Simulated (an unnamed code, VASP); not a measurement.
## One calculation of Br, two programs

The input INCAR:

```
SYSTEM = Br
ALGO = Normal
EDIFF = 1E-7
EDIFFG = -0.02
ENCUT = 600
GGA = PE
IBRION = 2
ISIF = 3
ISMEAR = 0
IVDW = 12
LASPH = .True.
LCHARG = .False.
LREAL = .False.
LWAVE = .False.
NELM = 80
NSW = 90
PREC = Accurate
SIGMA = 0.02
```

File KPOINTS:

```
k-points
0
Gamma
  6 6 4
  0 0 0
```

File POSCAR:

```
Br
1.0
    3.4568327777     -2.1102633594      0.0000000000
    3.4568327777      2.1102633594      0.0000000000
    0.0000000000      0.0000000000      8.4582117620
Br
4
Direct
    0.8443000268      0.1556999732      0.1187085457
    0.6556999732      0.3443000268      0.6187085457
    0.1556999732      0.8443000268      0.8812914543
    0.3443000268      0.6556999732      0.3812914543
```

Input for the unnamed code:

```yaml
crystal:
  lattice:
    - [3.4568327777, -2.1102633594, 0.0]
    - [3.4568327777, 2.1102633594, 0.0]
    - [0.0, 0.0, 8.458211762]
  atoms:
    - { symbol: Br, position: [0.8443000268, 0.1556999732, 0.1187085457] }
    - { symbol: Br, position: [0.6556999732, 0.3443000268, 0.6187085457] }
    - { symbol: Br, position: [0.1556999732, 0.8443000268, 0.8812914543] }
    - { symbol: Br, position: [0.3443000268, 0.6556999732, 0.3812914543] }
basis:
  ecutwfc: 420
kpoints:
  mp_grid: { grid: [6, 6, 4] }
hamiltonian:
  xc: pbe
  dispersion: d3bj
scf:
  occupations: { method: gaussian, width: 0.02 }
output:
  forces: true
  stress: true
  eigenvalues: true
relax:
  adjacent_minimum: "off"
  f_tol: 0.02
  max_steps: 70
  cell: { stress_tol: 0.03 }
```

Alike in both runs: task relaxation of cell and atoms; functional PBE; dispersion D3(BJ); k mesh 6 × 6 × 4; occupations gaussian, width 0.02 eV; no spin polarisation.

|  | VASP | unnamed code |
| --- | --- | --- |
| version | VASP 6.6.1 | unnamed code |
| potentials or method | VASP PAW PBE potentials, release 64 (Br) | scalar-relativistic, plane waves, PAW |
| plane-wave cutoff (eV) | 600 | 420 |
| valence electrons in the cell | 28 | 28 |

|  | VASP | unnamed code | unnamed code less VASP |
| --- | --- | --- | --- |
| gap on the k mesh at the Fermi level, each at its own relaxed structure (eV) | 1.33 | 1.33 | -0.003 |
| relaxed volume (Å³/atom) | 31.16 | 31.10 | -0.061 |
| relaxed length of the cell vector where the two differ most in proportion (Å) | 4.072 | 4.065 | -0.0066 |

Cost of the runs:

|  | unnamed code | VASP |
| --- | --- | --- |
| wall time | 21 s | not given |
| run on | 2 threads | 1 core |
| processor | Arm Neoverse V1 | Intel Xeon 6975P-C (Granite Rapids) |
| launch command | `dft run input.yaml --threads 2 --pin off --max-ram 5120MiB --backend cpu --events-out ev --progress --plain --runs-dir out` | `mpirun -np 1 vasp_std > vasp.out` |

Each time is that of a single run on a shared host, so it is rough. The unnamed code's time covers its whole relaxation, of 8 steps. The unnamed code was a development build.
